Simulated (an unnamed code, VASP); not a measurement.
**One calculation of AlNi3, two programs**

POSCAR

```
AlNi3
1.0
    0.0000000000      2.8018887551      2.8018887551
    2.8018887551      0.0000000000      2.8018887551
    2.8018887551      2.8018887551      0.0000000000
Al Ni
1 3
Direct
    0.5000000000      0.5000000000      0.5000000000
    0.2500000000      0.2500000000      0.2500000000
    0.0000000000      0.0000000000      0.0000000000
    0.7500000000      0.7500000000      0.7500000000
```

Contents of INCAR.step1:

```
PREC = Accurate
ENCUT = 520
ISMEAR = 1
SIGMA = 0.01
LREAL = False
LASPH = True
NELM = 100
NBANDS = 24
GGA = PE
ALGO = Normal
EDIFF = 1E-4
LWAVE = True
LCHARG = False
```

File INCAR.step2:

```
PREC = Accurate
ENCUT = 520
EDIFF = 1E-7
ISMEAR = 1
SIGMA = 0.01
LREAL = False
LASPH = True
NELM = 100
ALGO = Normal
ISIF = 2
LWAVE = False
LCHARG = False
METAGGA = R2SCAN
LMIXTAU = True
NBANDS = 24
ISTART = 1
```

Contents of KPOINTS:

```
regular mesh
0
Gamma
  14 14 14
```

Input for the unnamed code:

```yaml
crystal:
  lattice:
    - [0.0, 2.8018887551, 2.8018887551]
    - [2.8018887551, 0.0, 2.8018887551]
    - [2.8018887551, 2.8018887551, 0.0]
  atoms:
    - { symbol: Al, position: [0.5, 0.5, 0.5] }
    - { symbol: Ni, position: [0.25, 0.25, 0.25] }
    - { symbol: Ni, position: [0.0, 0.0, 0.0] }
    - { symbol: Ni, position: [0.75, 0.75, 0.75] }
basis:
  ecutwfc: 500
kpoints:
  mp_grid: { grid: [14, 14, 14] }
hamiltonian:
  xc: r2scan
scf:
  occupations: { method: methfessel_paxton, width: 0.01 }
output:
  forces: true
  stress: true
  eigenvalues: true
```

Alike in both runs: task single point; functional r2SCAN; k mesh 14 × 14 × 14; occupations methfessel-paxton of order 1, width 0.01 eV; no spin polarisation.

```csv
,VASP,unnamed code
version,VASP 6.6.1,unnamed code
potentials or method,"VASP PAW PBE potentials, release 64 (Al, Ni)","scalar-relativistic, plane waves, PAW"
plane-wave cutoff (eV),520,500
valence electrons in the cell,33,57
```

|  | VASP | unnamed code | unnamed code less VASP |
| --- | --- | --- | --- |
| gap on the k mesh at the Fermi level (eV) | none | none | - |
| pressure (GPa) | 0.1 | 0.0 | -0.13 |

VASP's potentials were made for PBE, not for r2SCAN. A gap of «none» marks a metal or a gap that the smearing closes. VASP's potentials hold 33 valence electrons a cell and the unnamed code's 57, so a difference there can come from the potentials and not from the codes.

Cost of the runs:

- unnamed code: 25 s of wall time on 1 thread of a virtual AMD Turin (Zen 5), started by `dft run input.yaml --threads 1 --pin off --max-ram 2560MiB --backend cpu --events-out ev --progress --plain --runs-dir out`.

Each time is that of a single run on a shared host, so it is rough. A run may also have computed things that aren't shown. The unnamed code was a development build.
